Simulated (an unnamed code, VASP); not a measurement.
ScBi: VASP beside the unnamed code

```xyz
2
Lattice="4.8669 0.0000 0.0000 -2.4334 4.2148 0.0000 0.0000 0.0000 24.6000" Properties=species:S:1:pos:R:3 pbc="T T T"
Sc    0.0000    2.8099    8.2000
Bi    2.4334    1.4049    8.2000
```

Alike in both runs: task single point; functional r2SCAN; k mesh 6 × 6 × 1; no spin polarisation.

|  | VASP | unnamed code |
| --- | --- | --- |
| version | VASP 6.6.1 | unnamed code |
| potentials or method | VASP PAW PBE potentials, release 64 (Sc_sv, Bi_d) | plane waves, PAW |
| plane-wave cutoff (eV) | 440 | 500 |
| occupations | gaussian, width 0.01 eV | fixed |
| valence electrons in the cell | 26 | 26 |

VASP gave:

```
gap on the k mesh at the Fermi level (eV) : 1.83
```

Question: Estimate the unnamed code's values.

Answer: gap on the k mesh at the Fermi level (eV): 1.82.

VASP's potentials were made for PBE, not for r2SCAN.

Spin-orbit coupling is off throughout.

How long it took:

- unnamed code: 11 s of wall time on 2 threads of an Arm Neoverse V2, started by `dft run input.yaml --threads 2 --pin off --max-ram 2764MiB --backend cpu --events-out ev --progress --plain --runs-dir out`.

Each run was timed once on a host shared with other jobs, which can slow it. A run may also have computed things that aren't shown. The unnamed code was a development build.
